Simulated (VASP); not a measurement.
A run of VASP 6.6.1 is set up as follows.

Contents of POSCAR:

```
TiSO
1.0
    3.1667696418      0.0000000000      0.0000000000
   -1.5833848209      2.7425029577      0.0000000000
    0.0000000000      0.0000000000     29.5360470112
Ti O S
1 1 1
Direct
    0.0000000000      0.0000000000      0.3136102055
    0.3333333333      0.6666666667      0.3402049802
    0.6666666667      0.3333333333      0.2603220375
```

File INCAR.step1:

```
ALGO = Normal
DIPOL = 0.5 0.5 0.305
EDIFF = 1E-5
ENCUT = 520
GGA = PE
GGA_COMPAT = False
IDIPOL = 3
ISIF = 2
ISMEAR = 0
LASPH = True
LCHARG = False
LDIPOL = True
LREAL = False
LWAVE = True
NBANDS = 19
NELM = 120
NELMDL = -8
PREC = Accurate
SIGMA = 0.01
```

The input INCAR.step2:

```
ALGO = Normal
DIPOL = 0.5 0.5 0.305
EDIFF = 1E-6
ENCUT = 520
GGA = PE
GGA_COMPAT = False
HFSCREEN = 0.2079
IDIPOL = 3
ISIF = 2
ISMEAR = 0
ISTART = 1
LASPH = True
LCHARG = False
LDIPOL = True
LHFCALC = True
LREAL = False
LWAVE = False
NBANDS = 19
NELM = 120
PREC = Accurate
PRECFOCK = Normal
SIGMA = 0.01
```

Contents of KPOINTS:

```
k-points
0
Gamma
  6 6 1
```

Potentials or basis: VASP PAW PBE potentials, release 64 (Ti_sv, O, S).

Run with:

```bash
$ cat potpaw_PBE.64/Ti_sv/POTCAR potpaw_PBE.64/O/POTCAR potpaw_PBE.64/S/POTCAR > POTCAR
$ cp INCAR.step1 INCAR
$ mpirun -np 1 vasp_std > vasp.out
$ cp INCAR.step2 INCAR
$ mpirun -np 1 vasp_std > vasp.out
```

Task: Estimate the largest force.

Result: 0.322 eV/Å.

Task: Estimate the band gap on the k mesh.

Result: 1.43 eV.

Forces in eV/Å, atoms in the order of the input:
```
Ti   0.000  0.000 -0.203
O    0.000  0.000 -0.119
S    0.000  0.000  0.322
```

Caveat: the PAW data sets were made with another functional, which shifts forces and pressure a little.

Time and hardware: the HSE06 single point behind this (3 atoms in its input) took 25 min of wall time on one MPI rank of Intel Xeon Platinum 8488C (Sapphire Rapids). The host was shared with other jobs, which can slow a run.
